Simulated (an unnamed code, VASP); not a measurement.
BaTiO3 in VASP and in the unnamed code

INCAR

```
SYSTEM = BaTiO3
PREC = Accurate
ENCUT = 1000
EDIFF = 1E-8
ISMEAR = -1
SIGMA = 0.05
LREAL = .FALSE.
LASPH = .TRUE.
NELM = 120
ALGO = Normal
ISIF = 2
LWAVE = .FALSE.
LCHARG = .FALSE.
GGA = PE
LEFG = .TRUE.
NBANDS = 28
GGA_COMPAT = .FALSE.
```

Contents of KPOINTS:

```
regular mesh
0
G
  9 9 9
  0 0 0
```

POSCAR

```
BaTiO3
1.0
    2.8463949824      1.6433669093      2.3330812713
   -2.8463949824      1.6433669093      2.3330812713
    0.0000000000     -3.2867338186      2.3330812713
Ba Ti O
1 1 3
Direct
    0.0000000000      0.0000000000      0.0000000000
    0.5140000000      0.5140000000      0.5140000000
    0.4916000000      0.4916000000      0.9815000000
    0.4916000000      0.9815000000      0.4916000000
    0.9815000000      0.4916000000      0.4916000000
```

Input for the unnamed code:

```yaml
crystal:
  lattice:
    - [2.8463949824, 1.6433669093, 2.3330812713]
    - [-2.8463949824, 1.6433669093, 2.3330812713]
    - [0.0, -3.2867338186, 2.3330812713]
  atoms:
    - { symbol: Ba, position: [0.0, 0.0, 0.0] }
    - { symbol: Ti, position: [0.514, 0.514, 0.514] }
    - { symbol: O, position: [0.4916, 0.4916, 0.9815] }
    - { symbol: O, position: [0.4916, 0.9815, 0.4916] }
    - { symbol: O, position: [0.9815, 0.4916, 0.4916] }
kpoints:
  mp_grid: { grid: [9, 9, 9] }
scf:
  occupations: { method: fermi_dirac, width: 0.05 }
hamiltonian:
  xc: pbe
  pseudopotentials: { kind: paw }
output:
  forces: true
  stress: true
  eigenvalues: true
  efg: { contact_densities: true }
  write_density: true
  write_potential: true
  elf: true
  volumetric_format: npy
```

Change from the starting cell: volume scaled by 1.02, PAW files.

Alike in both runs: task electric field gradients; functional PBE; k mesh 9 × 9 × 9; occupations fermi-dirac, width 0.05 eV; no spin polarisation.

|  | VASP | unnamed code |
| --- | --- | --- |
| version | VASP 6.6.1 | unnamed code |
| potentials or method | VASP PAW PBE potentials, release 64 (Ba_sv, Ti_sv, O_h) | PAW with the unnamed code's default frozen-core files, scalar-relativistic |
| plane-wave cutoff (eV) | 1000 | 420 |
| valence electrons in the cell | 40 | 40 |

The unnamed code gave:

```
gap on the k mesh at the Fermi level (eV)            : 2.39
rms of the force components (eV/Å)                   : 0.061
size of Vzz on the site where it differs most (V/Å²) : 22.8
```

Q: Estimate VASP's values.

A: gap on the k mesh at the Fermi level (eV): 2.34; rms of the force components (eV/Å): 0.052; size of Vzz on the site where it differs most (V/Å²): 22.2.

Atom by atom the forces differ by 0.016 eV/Å (rms over components). The functional is the same, so the differences come from potentials, cutoffs and numerics.

Spin-orbit coupling is off throughout.

Run times:

- unnamed code: 12 s of wall time on 2 threads of an Arm Neoverse V1, started by `dft run input.yaml --threads 2 --pin off --max-ram 6144MiB --backend cpu --events-out ev --progress --plain --runs-dir out`.

Each time is that of a single run on a host shared with other jobs, which can slow it. A run may also have computed things that aren't shown. The unnamed code was a development build. These times show the scale of the cost.
